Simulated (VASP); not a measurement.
# Be (I4_1/amd) in VASP: further runs

The runs below take Be through single point, relaxation of cell and atoms, with PBEsol.

All numbers are computed with VASP 6.6.1; they aren't measurements. Logs are shortened: lines on timing, memory, paths and dates and some standing lists are left out, and cuts for length are marked.

### Step 1. The cell of the first run

Symmetry: I4_1/amd, No. 141, tetragonal system. Conventional cell: a = 3.063 Å, b = 3.063 Å, c = 1.683 Å, α = 90.00°, β = 90.00°, γ = 90.00°. Within 2.1 Å of Be (site symmetry -4m2) lie 10 Be at 1.59 to 1.98 Å.

### Step 2. Single point, PBEsol

File INCAR:

```
PREC = Accurate
ENCUT = 520
EDIFF = 1E-7
ISMEAR = -1
SIGMA = 0.05
LREAL = False
LASPH = True
NELM = 60
ALGO = Normal
ISIF = 2
LWAVE = False
LCHARG = False
GGA = PS
NBANDS = 9
```

File KPOINTS:

```
Automatic mesh
0
Gamma
  26 26 26
```

File POSCAR:

```
Be
1.0
   -1.5312638822      1.5312638822      0.8414181444
    1.5312638822     -1.5312638822      0.8414181444
    1.5312638822      1.5312638822     -0.8414181444
Be
2
Direct
   -0.3750000000     -0.1250000000     -0.2500000000
    0.3750000000      0.1250000000      0.2500000000
```

Potentials or basis: VASP PAW PBE potentials, release 64 (Be).

Started as:

```bash
$ cat potpaw_PBE.64/Be/POTCAR > POTCAR
$ mpirun -np 1 vasp_std > vasp.out
```

OUTCAR:

```text
PREC = Accurate
   ENCUT = 520
   EDIFF = 1E-7
   ISMEAR = -1
   LREAL = False
   LASPH = True
   NELM = 60
   ISIF = 2
   GGA = PS

 ion  position               nearest neighbor table
   1  0.625  0.875  0.750-   2 1.59   2 1.59   2 1.59   2 1.59   2 1.98   2 1.98   2 1.98   2 1.98

   2  0.375  0.125  0.250-   1 1.59   1 1.59   1 1.59   1 1.59   1 1.98   1 1.98   1 1.98   1 1.98

  LATTYP: Found a body centered tetragonal cell.
 ALAT       =     3.0625277644
 C/A-ratio  =     0.5494925820

  Lattice vectors:

 A1 = (  -1.5312638822,   1.5312638822,   0.8414181444)
 A2 = (   1.5312638822,  -1.5312638822,   0.8414181444)
 A3 = (   1.5312638822,   1.5312638822,  -0.8414181444)

Analysis of symmetry for initial positions (statically):
=====================================================================
 Subroutine PRICEL returns:
 Original cell was already a primitive cell.

 Routine SETGRP: Setting up the symmetry group for a
 body centered tetragonal supercell.

 Subroutine GETGRP returns: Found 16 space group operations
 (whereof  4 operations were pure point group operations)
 out of a pool of 16 trial point group operations.

The static configuration has the point symmetry C_2h.
 The point group associated with its full space group is D_4h.

Analysis of symmetry for dynamics (positions and initial velocities):
=====================================================================
 Subroutine PRICEL returns:
 Original cell was already a primitive cell.

 Routine SETGRP: Setting up the symmetry group for a
 body centered tetragonal supercell.

 Subroutine GETGRP returns: Found 16 space group operations
 (whereof  4 operations were pure point group operations)
 out of a pool of 16 trial point group operations.

The dynamic configuration has the point symmetry C_2h.
 The point group associated with its full space group is D_4h.

 Subroutine INISYM returns: Found 16 space group operations
 (whereof  4 operations are pure point group operations),
 and found     1 'primitive' translations

----------------------------------------------------------------------------------------

                                     Primitive cell

  volume of cell :       7.8917

  direct lattice vectors                    reciprocal lattice vectors
    -1.531263882  1.531263882  0.841418144     0.000000000  0.326527652  0.594234868
     1.531263882 -1.531263882  0.841418144     0.326527652  0.000000000  0.594234868
     1.531263882  1.531263882 -0.841418144     0.326527652  0.326527652  0.000000000

  length of vectors
     2.323256905  2.323256905  2.323256905     0.678037894  0.678037894  0.461779834

  position of ions in fractional coordinates (direct lattice)
     0.625000000  0.875000000  0.750000000
     0.375000000  0.125000000  0.250000000

  ion indices of the primitive-cell ions
   primitive index   ion index
                 1           1
                 2           2

----------------------------------------------------------------------------------------

 KPOINTS: Automatic mesh

Automatic generation of k-mesh.
 Grid dimensions read from file:
 generate k-points for:   26   26   26

 Generating k-lattice:

  Cartesian coordinates                     Fractional coordinates (reciprocal lattice)
     0.000000000  0.012558756  0.022855187     0.038461538  0.000000000  0.000000000
     0.012558756  0.000000000  0.022855187     0.000000000  0.038461538  0.000000000
     0.012558756  0.012558756  0.000000000     0.000000000  0.000000000  0.038461538

  Length of vectors
     0.026078381  0.026078381  0.017760763

  Shift w.r.t. Gamma in fractional coordinates (k-lattice)
     0.000000000  0.000000000  0.000000000

 Subroutine IBZKPT returns following result:
 ===========================================

 Found   1330 irreducible k-points:

 Following reciprocal coordinates:
            Coordinates               Weight
  0.000000  0.000000  0.000000      1.000000
  0.038462  0.000000 -0.000000      8.000000
  0.076923  0.000000 -0.000000      8.000000
  0.115385 -0.000000  0.000000      8.000000
  0.153846 -0.000000  0.000000      8.000000
  0.192308  0.000000  0.000000      8.000000
[... 16 lines left out ...]
  0.346154  0.038462  0.000000     16.000000
  0.384615  0.038462  0.000000     16.000000
 [... further k-points ...]
   k-points           NKPTS =   1330   k-points in BZ     NKDIM =   1330   number of bands    NBANDS=      9
   number of dos      NEDOS =    301   number of ions     NIONS =      2
   total plane-waves  NPLWV =   5832
   dimension x,y,z NGX =    18 NGY =   18 NGZ =   18
   dimension x,y,z NGXF=    36 NGYF=   36 NGZF=   36
   ions per type =               2
   NGX,Y,Z   is equivalent  to a cutoff of  12.88, 12.88, 12.88 a.u.
   NGXF,Y,Z  is equivalent  to a cutoff of  25.76, 25.76, 25.76 a.u.
 SYSTEM =  unknown system
   PREC   = accura    normal or accurate (medium, high low for compatibility)
   ISTART =      0    job   : 0-new  1-cont  2-samecut
   ICHARG =      2    charge: 1-file 2-atom 10-const
   ISPIN  =      1    spin polarized calculation?
   LNONCOLLINEAR =      F non collinear calculations
   LSORBIT =      F    spin-orbit coupling
   LASPH  =      T    aspherical Exc in radial PAW
   ENCUT  =  520.0 eV  38.22 Ry    6.18 a.u.   4.32  4.32  4.32*2*pi/ulx,y,z
   NELM   =     60;   NELMIN=  2; NELMDL= -5     # of ELM steps
   EDIFF  = 0.1E-06   stopping-criterion for ELM
   LREAL  =      F    real-space projection
   EDIFFG = 0.1E-05   stopping-criterion for IOM
   NSW    =      0    number of steps for IOM
   IBRION =     -1    ionic relax: 0-MD 1-quasi-New 2-CG
   NFREE  =      0    steps in history (QN), initial steepest desc. (CG)
   ISIF   =      2    stress and relaxation
   ISYM   =      2    0-nonsym 1-usesym 2-fastsym
   POTIM  = 0.5000    time-step for ionic-motion
   TEBEG  =    0.0;   TEEND  =   0.0 temperature during run
   PSTRESS=    0.0 pullay stress
   NELECT =       4.0000    total number of electrons
   NUPDOWN=      -1.0000    fix difference up-down
   EMIN   =  10.00;   EMAX   =-10.00  energy-range for DOS
   EFERMI =   0.00;   METHOD = LEGACY
   ISMEAR =    -1;   SIGMA  =   0.05  broadening in eV -4-tet -1-fermi 0-gaus
   EFERMI_NEDOS =   21; number of points for ismear=-14 and -15
   IALGO  =     38    algorithm
   IMIX   =      4    mixing-type and parameters
     AMIX     =   0.40;   BMIX     =  1.00
     AMIX_MAG =   1.60;   BMIX_MAG =  1.00
  volume/ion in A,a.u.               =       3.95        26.63
  Fermi-wavevector in a.u.,A,eV,Ry     =   1.305281  2.466624 23.181059  1.703760
  Thomas-Fermi vector in A             =   2.436161
   LORBIT       =      0    0 simple, 1 ext, 2 COOP (PROOUT), +10 PAW based schemes
   GGA     = PS    functional components
   LHFCALC =     F    Hartree Fock is set to
   AEXX    =    0.0000 exact exchange contribution
   IVDW    =     0    specifies the selected vdW correction
   LEPSILON=     F    determine dielectric tensor
   LRPA    =     F    only Hartree local field effects (RPA)
 non-spin polarized calculation
  energy-cutoff  :      520.00
  volume of cell :        7.89
 maximum number of plane-waves:       220
 NGX is ok and might be reduce to    18

 number of electron       4.0000000 magnetization

 Free energy of the ion-electron system (eV)
  ---------------------------------------------------
  ext. energy  EPLUGINS =         0.00000000
  ---------------------------------------------------
  free energy    TOTEN  =        -1.33583962 eV

  energy without entropy =       -1.33391410  energy(sigma->0) =       -1.33487686

 E-fermi :  15.8310     XC(G=0): -13.1464

 val. band max:       15.8278889269   @ k =  -0.1538   0.5000   0.0769
 cond. band min:      15.8489649607   @ k =  -0.2308  -0.2308   0.0385
 fundamental gap:      0.0210760338
 Fermi energy:        15.8309817215

 k-point     1 :       0.0000    0.0000    0.0000
  band No.  band energies     occupation
      1      -0.6251      2.00000
      2      16.8387      0.00000
      3      16.8387      0.00000
      4      24.9850      0.00000
      5      36.1170      0.00000
      6      43.7732      0.00000
      7      43.7732      0.00000
      8      45.0810      0.00000
      9      45.3106      0.00000

 k-point     2 :       0.0385    0.0000   -0.0000
  band No.  band energies     occupation
      1      -0.5754      2.00000
      2      16.7533      0.00000
      3      16.9115      0.00000
      4      25.2665      0.00000
      5      35.5563      0.00000
      6      43.3031      0.00000
      7      43.7298      0.00000
      8      44.6132      0.00000
      9      45.7686      0.00000

 k-point     3 :       0.0769    0.0000   -0.0000
  band No.  band energies     occupation
      1      -0.4259      2.00000
      2      16.5392      0.00000
      3      17.1244      0.00000
      4      26.0673      0.00000
      5      34.1819      0.00000
      6      42.1469      0.00000
      7      43.0788      0.00000
      8      43.5134      0.00000
      9      47.2338      0.00000

 k-point     4 :       0.1154   -0.0000    0.0000
  band No.  band energies     occupation
      1      -0.1751      2.00000
      2      16.2858      0.00022
      3      17.4606      0.00000
      4      27.2928      0.00000
      5      32.4371      0.00000
      6      40.2111      0.00000
      7      41.5916      0.00000
      8      42.8326      0.00000
      9      48.8931      0.00000
[... 205 lines left out ...]
 k-point    22 :       0.3077    0.0385    0.0000
  band No.  band energies     occupation
      1       3.3357      2.00000
      2      17.1832      0.00000
      3      18.7413      0.00000
      4      22.2977      0.00000
      5      28.8702      0.00000
      6      30.2180      0.00000
      7      35.9657      0.00000
      8      39.9985      0.00000
      9      45.3026      0.00000

 k-point    23 :       0.3462    0.0385    0.0000
  band No.  band energies     occupation
      1       4.2595      2.00000
      2      16.7792      0.00000
      3      18.2282      0.00000
      4      21.7607      0.00000
      5      27.2841      0.00000
      6      29.4649      0.00000
      7      36.3907      0.00000
      8      42.8659      0.00000
      9      45.4146      0.00000

 k-point    24 :       0.3846    0.0385    0.0000
  band No.  band energies     occupation
      1       5.1995      2.00000
      2      15.4363      1.99925
      3      18.5554      0.00000
      4      21.4129      0.00000
      5      25.9224      0.00000
      6      29.0167      0.00000
      7      37.2971      0.00000
      8      45.4718      0.00000
      9      46.0564      0.00000

 [... further k-points ...]
[... 5 lines left out ...]
  --------------------------------------------------------------------------------------
  -------------------------------------------------------------------------------------
  Total       14.4574369     14.4574369     14.4348868      0.0000000      0.0000000      0.0000000
  in kB     2935.1476032   2935.1476032   2930.5694719      0.0000000      0.0000000      0.0000000
  external PRESSURE =    2933.6215595 kB  Pullay stress =       0.0000000 kB

 VOLUME and BASIS-vectors are now :
 -----------------------------------------------------------------------------
  energy-cutoff  :      520.00
  volume of cell :        7.89
      direct lattice vectors                 reciprocal lattice vectors
    -1.531263882  1.531263882  0.841418144     0.000000000  0.326527652  0.594234868
     1.531263882 -1.531263882  0.841418144     0.326527652  0.000000000  0.594234868
     1.531263882  1.531263882 -0.841418144     0.326527652  0.326527652  0.000000000

 POSITION                                       TOTAL-FORCE (eV/Angst)
 -----------------------------------------------------------------------------------
      1.53126      0.76563      0.63106        -0.000000      0.000000     -0.000000
      0.00000      0.76563      0.21035         0.000000     -0.000000      0.000000
 -----------------------------------------------------------------------------------
    total drift:                               -0.000000     -0.000000     -0.000000

  FREE ENERGIE OF THE ION-ELECTRON SYSTEM (eV)
  ---------------------------------------------------
  free  energy   TOTEN  =        -1.3358396226 eV

  energy  without entropy=       -1.3339141018  energy(sigma->0) =       -1.33487686
```

Run time: 34 s. Hardware: 1 thread of Intel Xeon 6975P-C (Granite Rapids), shared host; peak memory 0.18 GiB.

What came out:

```yaml
Free_energy: -1.3358 eV
Pressure: 293.4 GPa
Band_gap_on_the_k_mesh: zero (bands 2 and 3 overlap by 10.23 eV)
```

Stress tensor (GPa, compression positive):
```
293.51   0.00   0.00
  0.00 293.51   0.00
  0.00   0.00 293.06
```

Caveat: the cell stands under pressure; the PAW data sets were made with another functional, which shifts forces and pressure a little.

### Step 3. Single point, PBEsol

File INCAR:

```
ALGO = Normal ; EDIFF = 1E-6
ENCUT = 520 ; GGA = PS
ISIF = 2 ; ISMEAR = -1
LASPH = True ; LCHARG = True
LELF = True ; LREAL = False
LVHAR = True ; LWAVE = False
NBANDS = 9 ; NELM = 60
PREC = Accurate ; SIGMA = 0.05
```

File KPOINTS:

```
k-points
0
Gamma
  26 26 26
```

File POSCAR:

```
Be
1.0
   -1.5307629280      1.5307629280      0.8410118243
    1.5307629280     -1.5307629280      0.8410118243
    1.5307629280      1.5307629280     -0.8410118243
Be
2
Direct
   -0.3750000000     -0.1250000000     -0.2500000000
    0.3750000000      0.1250000000      0.2500000000
```

Potentials or basis: VASP PAW PBE potentials, release 64 (Be).

Started as:

```bash
$ cat potpaw_PBE.64/Be/POTCAR > POTCAR
$ mpirun -np 1 vasp_std > vasp.out
```

Run time: 30 s. Hardware: 1 thread of Intel Xeon 6975P-C (Granite Rapids), shared host; peak memory 0.19 GiB.

It converged, with:

| Item | Value |
| --- | --- |
| Free energy | -1.3194 eV |
| Pressure | 294.3 GPa |
| Band gap on the k mesh | zero (bands 2 and 3 overlap by 10.24 eV) |

Stress tensor (GPa, compression positive):
```
294.38   0.00   0.00
  0.00 294.38   0.00
  0.00   0.00 294.20
```

Levels at points of the mesh, in eV from the Fermi level:
```
           k point  band 1  band 2  band 3  band 4  band 5  band 6
(0.00, 0.00, 0.00)  -16.46    1.01    1.01    9.16   20.31   27.96
(0.50, 0.00, 0.00)   -9.35   -2.32    3.04    5.43    8.70   12.74
(0.50, 0.50, 0.00)  -12.05  -12.05    8.73    8.73   20.40   20.40
(0.50, 0.50, 0.50)  -11.25  -11.25    1.24    1.24   23.63   23.63
```

Caveat: the cell stands under pressure; the PAW data sets were made with another functional, which shifts forces and pressure a little.

### Step 4. Relaxation of cell and atoms, PBEsol, target pressure 290 GPa, at which the enthalpy is minimised

This run uses another cell than the first one, of 3.83 Å³/atom.

File INCAR:

```
PREC = Accurate
ENCUT = 600
EDIFF = 1E-7
ISMEAR = -1
SIGMA = 0.05
LREAL = False
LASPH = True
NELM = 80
ALGO = Normal
ISIF = 3
LWAVE = False
LCHARG = False
GGA = PS
IBRION = 2
NSW = 60
EDIFFG = -0.005
PSTRESS = 2900.0
```

File KPOINTS:

```
Automatic mesh
0
Gamma
  26 26 26
```

File POSCAR:

```
Be
1.0
   -1.5150275786      1.5150275786      0.8332651682
    1.5150275786     -1.5150275786      0.8332651682
    1.5150275786      1.5150275786     -0.8332651682
Be
2
Direct
   -0.3750000000     -0.1250000000     -0.2500000000
    0.3750000000      0.1250000000      0.2500000000
```

Started as:

```bash
$ cat potpaw_PBE.64/Be/POTCAR > POTCAR
$ mpirun -np 1 vasp_std > vasp.out
```

Run time: 1.8 min. Hardware: 1 thread of Intel Xeon 6975P-C (Granite Rapids), shared host; peak memory 0.18 GiB.

It converged, with:

- Free energy: -1.3932 eV
- Relaxed volume: 3.96 Å³/atom
- Relaxed cell: a = 2.326 Å, b = 2.326 Å, c = 2.326 Å, α = 97.53°, β = 97.53°, γ = 137.54°
- Space group after relaxing (to 0.1 Å): I4_1/amd (No. 141)
- Energy change on relaxing (the run minimises the enthalpy): -259.6 meV/atom
- Ionic steps: 9
- Pressure after relaxing: 290.0 GPa
- Band gap on the k mesh: zero (bands 2 and 3 overlap by 10.20 eV)

The path:
| step | energy change (eV) | largest force (eV/Å) | pressure (GPa) | volume (Å³) |
| --- | --- | --- | --- | --- |
| 1 | 0.0000 | 0.0000 | 320.53 | 7.65 |
| 2 | -1.4416 | 0.0000 | 237.09 | 8.49 |
| 3 | -0.5316 | 0.0000 | 289.30 | 7.93 |
| 4 | -0.5199 | 0.0000 | 289.98 | 7.92 |
| 5 | -0.5099 | 0.0000 | 290.56 | 7.92 |
| 6 | -0.5102 | 0.0000 | 290.56 | 7.92 |
| 7 | -0.5101 | 0.0000 | 290.56 | 7.92 |
| 8 | -0.5250 | 0.0000 | 289.69 | 7.93 |
| 9 | -0.5192 | 0.0000 | 290.03 | 7.92 |

Final structure:
```cif
data_structure
_symmetry_space_group_name_H-M 'P 1'
_symmetry_Int_Tables_number 1
_cell_length_a 2.3265
_cell_length_b 2.3265
_cell_length_c 2.3265
_cell_angle_alpha 97.533
_cell_angle_beta 97.533
_cell_angle_gamma 137.544
_cell_volume 7.92
loop_
_atom_site_label
_atom_site_type_symbol
_atom_site_fract_x
_atom_site_fract_y
_atom_site_fract_z
_atom_site_occupancy
Be1 Be 0.62500 0.87500 0.75000 1
Be2 Be 0.37500 0.12500 0.25000 1
```

Levels at points of the mesh, in eV from the Fermi level:
| k point | band 1 | band 2 | band 3 | band 4 | band 5 | band 6 |
| --- | --- | --- | --- | --- | --- | --- |
| (0.00, 0.00, 0.00) | -16.43 | 1.00 | 1.00 | 9.13 | 20.21 | 27.85 |
| (0.50, 0.00, 0.00) | -9.32 | -2.32 | 3.03 | 5.40 | 8.68 | 12.69 |
| (0.50, 0.50, 0.00) | -12.02 | -12.02 | 8.70 | 8.70 | 20.32 | 20.32 |
| (0.50, 0.50, 0.50) | -11.20 | -11.20 | 1.20 | 1.20 | 23.55 | 23.55 |

Caveat: the cell is relaxed towards a set pressure, so the run minimises the enthalpy, not the energy; the PAW data sets were made with another functional, which shifts forces and pressure a little.

(Part 1 of 2 ends here.)

The gap in the log of VASP goes by the Fermi energy; the results here count the filled bands.